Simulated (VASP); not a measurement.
Input of a VASP 6.6.1 run:

Contents of INCAR:

```
SYSTEM = BaAlSi
ALGO = Normal
DIPOL = 0.5 0.5 0.492
EDIFF = 1E-6
ENCUT = 400
GGA_COMPAT = .FALSE.
IDIPOL = 3
ISIF = 2
ISMEAR = 0
LASPH = .TRUE.
LCHARG = .FALSE.
LDIPOL = .TRUE.
LREAL = .FALSE.
LWAVE = .FALSE.
NBANDS = 26
NELM = 120
NELMDL = -8
PREC = Accurate
SIGMA = 0.1
```

The input KPOINTS:

```
k-points
0
G
  6 6 1
  0 0 0
```

POSCAR

```
BaAlSi
1.0
    4.1367931800      0.0000000000      0.0000000000
    0.0000000000      4.1367931800      0.0000000000
    0.0000000000      0.0000000000     23.7893662117
Ba Si Al
2 2 2
Direct
    0.5000000000      0.5000000000      0.3573024991
    0.0000000000      0.0000000000      0.6097972929
    0.0000000000      0.0000000000      0.4380574965
    0.5000000000      0.5000000000      0.5582964498
    0.5000000000      0.0000000000      0.4957013556
    0.0000000000      0.5000000000      0.4957013556
```

Potentials or basis: VASP PAW LDA potentials, release 64 (Ba_sv, Si, Al).

Launch:

```sh
$ cat potpaw_LDA.64/Ba_sv/POTCAR potpaw_LDA.64/Si/POTCAR potpaw_LDA.64/Al/POTCAR > POTCAR
$ mpirun -np 1 vasp_std > vasp.out
```

(1) What does it give for the band gap on the k mesh?

(2) What does it give for the largest force?

## Answers

(1) zero (bands 17 and 18 overlap by 1.20 eV).

(2) 0.992 eV/Å.

Caveat: spin-orbit coupling is left out, which moves the levels of the heavy elements.

Cost: the LDA single point behind this (6 atoms in its input) took 2.7 min of wall time on one MPI rank of Intel Xeon 8481C. The host was shared, so the time is rough.
